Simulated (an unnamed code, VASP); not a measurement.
# Te: VASP beside the unnamed code

Contents of INCAR:

```
PREC     = Accurate       # precision mode
ENCUT    = 520            # plane-wave cutoff, eV
EDIFF    = 1E-7           # SCF threshold, eV
ISMEAR   = -1             # smearing method
SIGMA    = 0.1            # smearing width, eV
LREAL    = False          # projectors in reciprocal space
LASPH    = True           # aspherical terms in the spheres
NELM     = 100            # most SCF steps
ALGO     = Normal         # electronic algorithm
ISIF     = 2              # what is computed and relaxed
LWAVE    = False          # write WAVECAR
LCHARG   = True           # write CHGCAR
GGA      = PS             # functional
LELF     = True           # ELF
LVHAR    = True         
NBANDS   = 13             # bands
```

File KPOINTS:

```
Automatic mesh
0
Gamma
  10 10 10
```

The input POSCAR:

```
Te
1.0
    0.0000000000      3.2483467975      3.2483467975
    3.2483467975      0.0000000000      3.2483467975
    3.2483467975      3.2483467975      0.0000000000
Te
2
Direct
   -0.1250000000     -0.1250000000     -0.1250000000
    0.1250000000      0.1250000000      0.1250000000
```

Input for the unnamed code:

```yaml
crystal:
  lattice:
    - [0.0, 3.2483467975, 3.2483467975]
    - [3.2483467975, 0.0, 3.2483467975]
    - [3.2483467975, 3.2483467975, 0.0]
  atoms:
    - { symbol: Te, position: [-0.125, -0.125, -0.125] }
    - { symbol: Te, position: [0.125, 0.125, 0.125] }
kpoints:
  mp_grid: { grid: [10, 10, 10] }
scf:
  occupations: { method: fermi_dirac, width: 0.1 }
hamiltonian:
  xc: pbesol
  pseudopotentials: { kind: all_electron, lapw: { basis_error: 0.001 } }
output:
  forces: true
  stress: true
  eigenvalues: true
  populations: true
```

Change from the starting cell: volume scaled by 0.78, LAPW.

Alike in both runs: task single point; functional PBEsol; k mesh 10 × 10 × 10; occupations fermi-dirac, width 0.1 eV; no spin polarisation.

|  | VASP | unnamed code |
| --- | --- | --- |
| version | VASP 6.6.1 | unnamed code |
| potentials or method | VASP PAW PBE potentials, release 64 (Te), cutoff 520 eV | all-electron LAPW, scalar-relativistic |

|  | VASP | unnamed code | unnamed code less VASP |
| --- | --- | --- | --- |
| pressure (GPa) | 13.0 | 12.8 | -0.16 |

VASP's potentials were made for PBE, not for PBEsol. The unnamed code ran all-electron here, and VASP with PAW potentials.

Neither program's run includes spin-orbit coupling.

Cost of the runs:

- unnamed code: 20 s of wall time on 1 thread of an Arm Neoverse V1, started by `dft run input.yaml --threads 1 --pin off --max-ram 2048MiB --backend cpu --events-out ev --progress --plain --runs-dir out`.

Each run was timed once on a shared host, so it is rough. A time includes anything else that the run computed. The unnamed code was a development build.
